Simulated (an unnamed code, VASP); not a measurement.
**KCl: VASP beside the unnamed code**

```
K Cl
1.0
     0.00000    3.22018    3.22018
     3.22018    0.00000    3.22018
     3.22018    3.22018    0.00000
K Cl
1 1
Cartesian
  0.0000 0.0000 0.0000
  3.2202 3.2202 3.2202
```

Alike in both runs: task single point; functional PBE; k mesh 6 × 6 × 6; occupations gaussian, width 0.02 eV; no spin polarisation.

|  | VASP | unnamed code |
| --- | --- | --- |
| version | VASP 6.6.1 | unnamed code |
| potentials or method | VASP PAW PBE potentials, release 64 (K_sv, Cl), cutoff 500 eV | scalar-relativistic, plane waves, PAW |
| valence electrons in the cell | 16 | 16 |

|  | VASP | unnamed code | unnamed code less VASP |
| --- | --- | --- | --- |
| gap on the k mesh at the Fermi level (eV) | 4.96 | 4.96 | +0.002 |
| least direct gap on the mesh (eV) | 4.96 | 4.96 | +0.002 |
| pressure (GPa) | -0.4 | -0.4 | 0.00 |

How long it took:

- unnamed code: 0.6 s of wall time on 1 thread (processor not recorded), started by `dft run input.yaml --threads 1 --pin off --max-ram 1331MiB --backend cpu --events-out ev --progress --plain --runs-dir out`.

Each time is that of a single run on a host shared with other jobs, which can slow it. A run may also have computed things that aren't shown. The unnamed code was a development build.
